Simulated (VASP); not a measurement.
A run of VASP 6.6.1 is set up as follows.

The input INCAR:

```
SYSTEM = GaAsC
PREC = Accurate ; ENCUT = 520
EDIFF = 1E-6 ; ISMEAR = 0
SIGMA = 0.05 ; LREAL = .False.
LASPH = .True. ; NELM = 150
ALGO = Normal ; ISIF = 2
LWAVE = .False. ; LCHARG = .True.
ISPIN = 2 ; MAGMOM = 0 0 2
LORBIT = 11 ; LDIPOL = .True.
IDIPOL = 3 ; DIPOL = 0.5 0.5 0.256
GGA = PE ; IVDW = 12
LELF = .True. ; LVHAR = .True.
LVACPOTAV = .True. ; NBANDS = 22
```

The input KPOINTS:

```
Automatic mesh
0
Gamma
  9 9 1
  0 0 0
```

POSCAR

```
GaAsC
1.0
    4.0237047014      0.0000000000      0.0000000000
   -2.0118523507      3.4846304888      0.0000000000
    0.0000000000      0.0000000000     17.5874964645
Ga As C
1 1 1
Direct
    0.3333333333      0.6666666667      0.2608385152
    0.6666666667      0.3333333333      0.2274343030
    0.8888888889      0.1111111111      0.2784646737
```

Potentials or basis: VASP PAW PBE potentials, release 64 (Ga_d, As, C).

The run is started by

```console
$ cat potpaw_PBE.64/Ga_d/POTCAR potpaw_PBE.64/As/POTCAR potpaw_PBE.64/C/POTCAR > POTCAR
$ mpirun -np 1 vasp_std > vasp.out
```

(1) Estimate the band gap on the k mesh.

(2) Estimate the dispersion energy per atom.

(3) Estimate the net moment.

(4) Estimate the largest force.

Answers

(1) 0.01 eV (least direct gap 0.08 eV).

(2) -0.141 eV.

(3) 0.00 μB per cell.

(4) 3.235 eV/Å.

Cost: the PBE+D3(BJ) single point behind this (3 atoms in its input) took 13 min of wall time on one MPI rank of Intel Xeon 6975P-C (Granite Rapids). The host was shared with other jobs, which can slow a run.
